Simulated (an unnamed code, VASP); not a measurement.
## NaLa: VASP beside the unnamed code

Contents of INCAR:

```
SYSTEM = NaLa
  PREC = Accurate
  ENCUT = 500
  EDIFF = 1E-6
  ISMEAR = 1
  SIGMA = 0.1
  LREAL = .FALSE.
  LASPH = .TRUE.
  NELM = 200
  ALGO = Normal
  ISIF = 2
  LWAVE = .FALSE.
  LCHARG = .FALSE.
  GGA = PS
  IVDW = 12
  NBANDS = 16
  GGA_COMPAT = .FALSE.
  LMAXMIX = 6
```

Contents of KPOINTS:

```
regular mesh
0
G
  7 7 4
  0 0 0
```

POSCAR

```
NaLa
1.0
    3.5451162913      0.0000000000      0.0000000000
   -1.7725576541      3.0701607889      0.0000000000
    0.0000000000      0.0000000000      6.3738661557
Na La
1 1
Direct
    0.0000000000      0.0000000000      0.0000000000
    0.3333333333      0.6666666667      0.5000000000
```

Input for the unnamed code:

```yaml
crystal:
  lattice:
    - [3.545116291345255, 0.0, 0.0]
    - [-1.7725576541488415, 3.0701607888862488, 0.0]
    - [0.0, 0.0, 6.373866155664462]
  atoms:
    - { symbol: Na, position: [0.0, 0.0, 0.0] }
    - { symbol: La, position: [0.3333333333333333, 0.6666666666666666, 0.5] }
basis:
  ecutwfc: 476.19925930478996
kpoints:
  mp_grid:
    grid: [7, 7, 4]
hamiltonian:
  xc: pbesol
  dispersion: d3bj
scf:
  mixing:
    algorithm: broyden
    beta: 0.5
  occupations:
    method: methfessel_paxton
    width: 0.1
output:
  stress: true
```

Alike in both runs: task single point; functional PBEsol; dispersion D3(BJ); k mesh 7 × 7 × 4; occupations methfessel-paxton of order 1, width 0.1 eV; no spin polarisation.

```csv
,VASP,unnamed code
version,VASP 6.6.1,unnamed code
potentials or method,"VASP PAW PBE potentials, release 64 (Na_pv, La), cutoff 500 eV","plane waves, PAW"
valence electrons in the cell,18,20
```

The unnamed code gave:

```
pressure (GPa)                                                : -2.0
traceless stress, the component that is largest in VASP (GPa) : 0.77
```

Task: What did VASP give for the same quantities?

Result: Pressure (GPa): -1.9; traceless stress, the component that is largest in VASP (GPa): 0.76.

VASP's potentials were made for PBE, not for PBEsol. VASP's potentials hold 18 valence electrons a cell and the unnamed code's 20, so a difference there can come from the potentials and not from the codes.

Spin-orbit coupling is off throughout.
